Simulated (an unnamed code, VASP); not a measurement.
Two plane-wave programs on Cu

```
CELL_PARAMETERS angstrom
2.55266 0.00000 0.00000
1.27633 2.21066 0.00000
0.00000 0.00000 28.50541
ATOMIC_POSITIONS crystal
Cu 0.00000 0.00000 0.28641
Cu 0.33333 0.33333 0.35707
Cu 0.66667 0.66667 0.42846
Cu 0.00000 0.00000 0.50000
Cu 0.33333 0.33333 0.57154
Cu 0.66667 0.66667 0.64293
Cu 0.00000 0.00000 0.71359
```

Alike in both runs: functional PBEsol; k mesh 15 × 15 × 1; no spin polarisation.

The unnamed code relaxed the structure, and its values are those at the end. VASP's run is a single point on that final structure, the one shown.

```csv
,VASP,unnamed code
version,VASP 6.6.1,unnamed code
potentials or method,"VASP PAW PBE potentials, release 64 (Cu)","plane-wave PAW, scalar-relativistic"
plane-wave cutoff (eV),520,420
occupations,"methfessel-paxton of order 1, width 0.1 eV","cold, width 0.1 eV"
valence electrons in the cell,77,133
```

The unnamed code gave:

| Quantity | Value |
| --- | --- |
| rms of the force components (eV/Å) | 0.004 |

Problem. What did VASP give for the same quantities?

Solution. rms of the force components (eV/Å): 0.011.

VASP's potentials were made for PBE, not for PBEsol, and the unnamed code warns of the same on its side. VASP's potentials hold 77 valence electrons a cell and the unnamed code's 133, so a difference there can come from the potentials and not from the codes.

Time and hardware:

- unnamed code: 116 s of wall time on 2 threads of an Intel Xeon at 2.6 GHz (Ice Lake), started by `dft run input.yaml --threads 2 --pin off --max-ram 4096MiB --backend cpu --events-out ev --progress --plain --runs-dir out`.

Each time is that of a single run on a shared host, so it is rough. The unnamed code's time covers its whole relaxation, of 4 steps. The unnamed code was a development build.
